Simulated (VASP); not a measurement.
# Hf3Ta2F (P6/mmm) in VASP: notebook, part 2 of 2

VASP 6.6.1.

### 4 Single point, PBE

This run uses another cell than the first one, of 23.49 Å³/atom.

INCAR

```
SYSTEM = Hf3Ta2F
ALGO = Normal
EDIFF = 1E-6
ENCUT = 520
GGA = PE
ISIF = 2
ISMEAR = 0
LASPH = .True.
LCHARG = .False.
LREAL = .False.
LWAVE = .False.
NBANDS = 38
NELM = 100
PREC = Accurate
SIGMA = 0.1
```

KPOINTS

```
k-points
0
Gamma
  6 6 8
  0 0 0
```

POSCAR

```
Hf3Ta2F
1.0
    5.9663231567      0.0000000000      0.0000000000
   -2.9831615783      5.1669874209      0.0000000000
    0.0000000000      0.0000000000      4.5712324999
Hf Ta F
3 2 1
Direct
    0.0000000000      0.5000000000      0.5000000000
    0.5000000000      0.0000000000      0.5000000000
    0.5000000000      0.5000000000      0.5000000000
    0.3333333333      0.6666666667      0.0000000000
    0.6666666667      0.3333333333      0.0000000000
    0.0000000000      0.0000000000      0.0000000000
```

Potentials or basis: VASP PAW PBE potentials, release 64 (Hf_pv, Ta_pv, F).

Launch:

```bash
$ cat potpaw_PBE.64/Hf_pv/POTCAR potpaw_PBE.64/Ta_pv/POTCAR potpaw_PBE.64/F/POTCAR > POTCAR
$ mpirun -np 1 vasp_std > vasp.out
```

OUTCAR:

```text
SYSTEM = Hf3Ta2F
   EDIFF = 1E-6
   ENCUT = 520
   GGA = PE
   ISIF = 2
   ISMEAR = 0
   LASPH = .True.
   LREAL = .False.
   NELM = 100
   PREC = Accurate

 ion  position               nearest neighbor table
   1  0.000  0.500  0.500-   4 2.86   5 2.86   4 2.86   5 2.86   3 2.98   3 2.98   2 2.98   2 2.98

   2  0.500  0.000  0.500-   4 2.86   5 2.86   4 2.86   5 2.86   3 2.98   3 2.98   1 2.98   1 2.98

   3  0.500  0.500  0.500-   4 2.86   5 2.86   4 2.86   5 2.86   2 2.98   2 2.98   1 2.98   1 2.98

   4  0.333  0.667  0.000-   2 2.86   2 2.86   1 2.86   1 2.86   3 2.86   3 2.86   5 3.44   5 3.44
                             5 3.44
   5  0.667  0.333  0.000-   2 2.86   2 2.86   1 2.86   1 2.86   3 2.86   3 2.86   4 3.44   4 3.44
                             4 3.44
   6  0.000  0.000  0.000-

  LATTYP: Found a hexagonal cell.
 ALAT       =     5.9663231567
 C/A-ratio  =     0.7661724616

  Lattice vectors:

 A1 = (   5.9663231567,   0.0000000000,   0.0000000000)
 A2 = (  -2.9831615783,   5.1669874209,   0.0000000000)
 A3 = (   0.0000000000,   0.0000000000,   4.5712324999)

Analysis of symmetry for initial positions (statically):
=====================================================================
 Subroutine PRICEL returns:
 Original cell was already a primitive cell.

 Routine SETGRP: Setting up the symmetry group for a
 hexagonal supercell.

 Subroutine GETGRP returns: Found 24 space group operations
 (whereof 24 operations were pure point group operations)
 out of a pool of 24 trial point group operations.

The static configuration has the point symmetry D_6h.

Analysis of symmetry for dynamics (positions and initial velocities):
=====================================================================
 Subroutine PRICEL returns:
 Original cell was already a primitive cell.

 Routine SETGRP: Setting up the symmetry group for a
 hexagonal supercell.

 Subroutine GETGRP returns: Found 24 space group operations
 (whereof 24 operations were pure point group operations)
 out of a pool of 24 trial point group operations.

The dynamic configuration has the point symmetry D_6h.

 Subroutine INISYM returns: Found 24 space group operations
 (whereof 24 operations are pure point group operations),
 and found     1 'primitive' translations

----------------------------------------------------------------------------------------

                                     Primitive cell

  volume of cell :     140.9216

  direct lattice vectors                    reciprocal lattice vectors
     5.966323157  0.000000000  0.000000000     0.167607415  0.096768186  0.000000000
    -2.983161578  5.166987421  0.000000000     0.000000000  0.193536372  0.000000000
     0.000000000  0.000000000  4.571232500     0.000000000  0.000000000  0.218759383

  length of vectors
     5.966323157  5.966323157  4.571232500     0.193536372  0.193536372  0.218759383

  position of ions in fractional coordinates (direct lattice)
     1.000000000  0.500000000  0.500000000
     0.500000000  0.000000000  0.500000000
     0.500000000  0.500000000  0.500000000
     0.333333333  0.666666667  0.000000000
     0.666666667  0.333333333  0.000000000
     0.000000000  0.000000000  0.000000000

[... 38 lines left out ...]
  0.166667 -0.000000  0.000000      6.000000
  0.333333 -0.000000  0.000000      6.000000
  0.500000 -0.000000  0.000000      3.000000
  0.166667  0.166667  0.000000      6.000000
  0.333333  0.166667  0.000000     12.000000
[... 16 lines left out ...]
  0.166667 -0.000000  0.375000     12.000000
  0.333333 -0.000000  0.375000     12.000000
 [... further k-points ...]
   k-points           NKPTS =     35   k-points in BZ     NKDIM =     35   number of bands    NBANDS=     38
   number of dos      NEDOS =    301   number of ions     NIONS =      6
   total plane-waves  NPLWV =  82944
   dimension x,y,z NGX =    48 NGY =   48 NGZ =   36
   dimension x,y,z NGXF=    96 NGYF=   96 NGZF=   72
   ions per type =               3   2   1
   NGX,Y,Z   is equivalent  to a cutoff of  13.37, 13.37, 13.09 a.u.
   NGXF,Y,Z  is equivalent  to a cutoff of  26.75, 26.75, 26.18 a.u.
 SYSTEM =  Hf3Ta2F
   PREC   = accura    normal or accurate (medium, high low for compatibility)
   ISTART =      0    job   : 0-new  1-cont  2-samecut
   ICHARG =      2    charge: 1-file 2-atom 10-const
   ISPIN  =      1    spin polarized calculation?
   LNONCOLLINEAR =      F non collinear calculations
   LSORBIT =      F    spin-orbit coupling
   LASPH  =      T    aspherical Exc in radial PAW
   ENCUT  =  520.0 eV  38.22 Ry    6.18 a.u.  11.09 11.09  8.50*2*pi/ulx,y,z
   NELM   =    100;   NELMIN=  2; NELMDL= -5     # of ELM steps
   EDIFF  = 0.1E-05   stopping-criterion for ELM
   LREAL  =      F    real-space projection
   EDIFFG = 0.1E-04   stopping-criterion for IOM
   NSW    =      0    number of steps for IOM
   IBRION =     -1    ionic relax: 0-MD 1-quasi-New 2-CG
   NFREE  =      0    steps in history (QN), initial steepest desc. (CG)
   ISIF   =      2    stress and relaxation
   ISYM   =      2    0-nonsym 1-usesym 2-fastsym
   POTIM  = 0.5000    time-step for ionic-motion
   TEBEG  =    0.0;   TEEND  =   0.0 temperature during run
   PSTRESS=    0.0 pullay stress
   NELECT =      59.0000    total number of electrons
   NUPDOWN=      -1.0000    fix difference up-down
   EMIN   =  10.00;   EMAX   =-10.00  energy-range for DOS
   EFERMI =   0.00;   METHOD = LEGACY
   ISMEAR =     0;   SIGMA  =   0.10  broadening in eV -4-tet -1-fermi 0-gaus
   EFERMI_NEDOS =   21; number of points for ismear=-14 and -15
   IALGO  =     38    algorithm
   IMIX   =      4    mixing-type and parameters
     AMIX     =   0.40;   BMIX     =  1.00
     AMIX_MAG =   1.60;   BMIX_MAG =  1.00
  volume/ion in A,a.u.               =      23.49       158.50
  Fermi-wavevector in a.u.,A,eV,Ry     =   1.224709  2.314365 20.407553  1.499913
  Thomas-Fermi vector in A             =   2.359774
   LORBIT       =      0    0 simple, 1 ext, 2 COOP (PROOUT), +10 PAW based schemes
   GGA     = PE    functional components
   LHFCALC =     F    Hartree Fock is set to
   AEXX    =    0.0000 exact exchange contribution
   IVDW    =     0    specifies the selected vdW correction
   LEPSILON=     F    determine dielectric tensor
   LRPA    =     F    only Hartree local field effects (RPA)
 non-spin polarized calculation
 Gauss-broadening in eV      SIGMA  =   0.10
  energy-cutoff  :      520.00
  volume of cell :      140.92
 maximum number of plane-waves:      3822
 NGX is ok and might be reduce to    48

 number of electron      59.0000006 magnetization

 Free energy of the ion-electron system (eV)
  ---------------------------------------------------
  ext. energy  EPLUGINS =         0.00000000
  ---------------------------------------------------
  free energy    TOTEN  =       -50.22193592 eV

  energy without entropy =      -50.18776696  energy(sigma->0) =      -50.20485144

 E-fermi :   2.6606     XC(G=0): -10.2568

 val. band max:        2.6560658216   @ k =   0.1667   0.1667   0.0000
 cond. band min:       2.6744704982   @ k =   0.5000  -0.0000   0.2500
 fundamental gap:      0.0184046767
 Fermi energy:         2.6606405890

 k-point     1 :       0.0000    0.0000    0.0000
  band No.  band energies     occupation
      1     -31.4427      2.00000
      2     -31.4427      2.00000
      3     -31.3711      2.00000
      4     -31.3668      2.00000
      5     -31.3668      2.00000
      6     -31.2681      2.00000
[... 973 lines left out ...]
     37       4.6226      0.00000
     38       5.4035      0.00000

 [... further k-points ...]

------------------------ aborting loop because EDIFF is reached ----------------------------------------

  FORCE on cell =-STRESS in cart. coord.  units (eV):
  Direction    XX          YY          ZZ          XY          YZ          ZX
  --------------------------------------------------------------------------------------
  -------------------------------------------------------------------------------------
  Total       -0.1768626     -0.1768626     -0.3271498     -0.0000000     -0.0000000     -0.0000000
  in kB       -2.0108010     -2.0108010     -3.7194588     -0.0000000     -0.0000000     -0.0000000
  external PRESSURE =      -2.5803536 kB  Pullay stress =       0.0000000 kB

 VOLUME and BASIS-vectors are now :
 -----------------------------------------------------------------------------
  energy-cutoff  :      520.00
  volume of cell :      140.92
      direct lattice vectors                 reciprocal lattice vectors
     5.966323157  0.000000000  0.000000000     0.167607415  0.096768186  0.000000000
    -2.983161578  5.166987421  0.000000000     0.000000000  0.193536372  0.000000000
     0.000000000  0.000000000  4.571232500     0.000000000  0.000000000  0.218759383

 POSITION                                       TOTAL-FORCE (eV/Angst)
 -----------------------------------------------------------------------------------
     -1.49158      2.58349      2.28562         0.000000      0.000000      0.000000
      2.98316      0.00000      2.28562         0.000000      0.000000      0.000000
      1.49158      2.58349      2.28562         0.000000      0.000000      0.000000
     -0.00000      3.44466      0.00000         0.000000      0.000000      0.000000
      2.98316      1.72233      0.00000        -0.000000     -0.000000      0.000000
      0.00000      0.00000      0.00000         0.000000      0.000000      0.000000
 -----------------------------------------------------------------------------------
    total drift:                               -0.000000      0.000000     -0.000000

  FREE ENERGIE OF THE ION-ELECTRON SYSTEM (eV)
  ---------------------------------------------------
  free  energy   TOTEN  =       -50.2219359218 eV

  energy  without entropy=      -50.1877669550  energy(sigma->0) =      -50.20485144
```

OSZICAR:

```text
N       E                     dE             d eps       ncg     rms          rms(c)
DAV:   1     0.392947157969E+03    0.39295E+03   -0.31930E+04  2684   0.146E+03
DAV:   2    -0.301613048694E+02   -0.42311E+03   -0.41107E+03  3016   0.398E+02
DAV:   3    -0.527118288447E+02   -0.22551E+02   -0.21394E+02  3512   0.701E+01
DAV:   4    -0.534256916811E+02   -0.71386E+00   -0.70026E+00  3298   0.117E+01
DAV:   5    -0.534500418657E+02   -0.24350E-01   -0.24307E-01  3522   0.181E+00    0.703E+01
DAV:   6    -0.510737673797E+02    0.23763E+01   -0.89412E+00  3292   0.142E+01    0.408E+01
DAV:   7    -0.525069999147E+02   -0.14332E+01   -0.24125E+01  3340   0.212E+01    0.161E+01
DAV:   8    -0.504622645134E+02    0.20447E+01   -0.46370E+00  3288   0.946E+00    0.417E+00
DAV:   9    -0.502315606904E+02    0.23070E+00   -0.10627E+00  2970   0.424E+00    0.210E+00
DAV:  10    -0.502471376651E+02   -0.15577E-01   -0.26440E-01  3232   0.214E+00    0.210E+00
DAV:  11    -0.502225226641E+02    0.24615E-01   -0.13089E-01  3482   0.163E+00    0.428E-01
DAV:  12    -0.502239849125E+02   -0.14622E-02   -0.16076E-02  2968   0.536E-01    0.647E-01
DAV:  13    -0.502220351482E+02    0.19498E-02   -0.39017E-03  3294   0.294E-01    0.124E-01
DAV:  14    -0.502219537362E+02    0.81412E-04   -0.48028E-04  3056   0.875E-02    0.468E-02
DAV:  15    -0.502219583850E+02   -0.46488E-05   -0.34630E-04  3026   0.809E-02    0.431E-02
DAV:  16    -0.502219348963E+02    0.23489E-04   -0.89710E-05  3238   0.408E-02    0.220E-02
DAV:  17    -0.502219359272E+02   -0.10309E-05   -0.77042E-06  2440   0.102E-02    0.244E-03
DAV:  18    -0.502219359218E+02    0.53915E-08   -0.25354E-07  1810   0.209E-03
   1 F= -.50221936E+02 E0= -.50204851E+02  d E =-.341690E-01
```

stdout:

```text
POSCAR found type information on POSCAR HfTaF
 POSCAR found :  3 types and       6 ions
 scaLAPACK will be used
 LDA part: xc-table for (Slater+PW92), standard interpolation
 POSCAR, INCAR and KPOINTS ok, starting setup
 FFT: planning ... GRIDC
 FFT: planning ... GRID_SOFT
 FFT: planning ... GRID
 WAVECAR not read
 entering main loop
```

It took 7.4 min on 1 thread of AMD EPYC, shared host; peak memory 0.35 GiB.

What came out:

- Free energy: -50.2219 eV
- Pressure: -0.3 GPa
- Band gap on the k mesh: zero (an odd number of electrons rules out a gap without spin polarisation)

Stress tensor (GPa, compression positive):
```
-0.20  0.00  0.00
 0.00 -0.20  0.00
 0.00  0.00 -0.37
```

Caveat: spin-orbit coupling is left out, which moves the levels of the heavy elements.

### 5 The runs side by side

```tsv
cell	k mesh	gap on the mesh (eV)	pressure (GPa)
a = 5.945, b = 5.945, c = 4.580 Å, angles 90.0, 90.0, 120.0°, 6 atoms	6 × 6 × 4	none	0.0
a = 5.353, b = 5.353, c = 3.909 Å, angles 90.0, 90.0, 120.0°, 6 atoms	6 × 6 × 4	none	63.8
a = 5.966, b = 5.966, c = 4.571 Å, angles 90.0, 90.0, 120.0°, 6 atoms	6 × 6 × 8	none	-0.3
```

Alike in all rows: task single point; level PBE; potentials or basis VASP PAW PBE potentials, release 64 (Hf_pv, Ta_pv, F); no spin polarisation; cutoff (eV) 520; smearing gaussian 0.1 eV.

Caveats: some runs use coarse meshes; spin-orbit coupling is left out, which moves the levels of the heavy elements.

Absolute energies hang on the potentials; compare differences alone.

The gap in the log of VASP goes by the Fermi energy; the results here count the filled bands.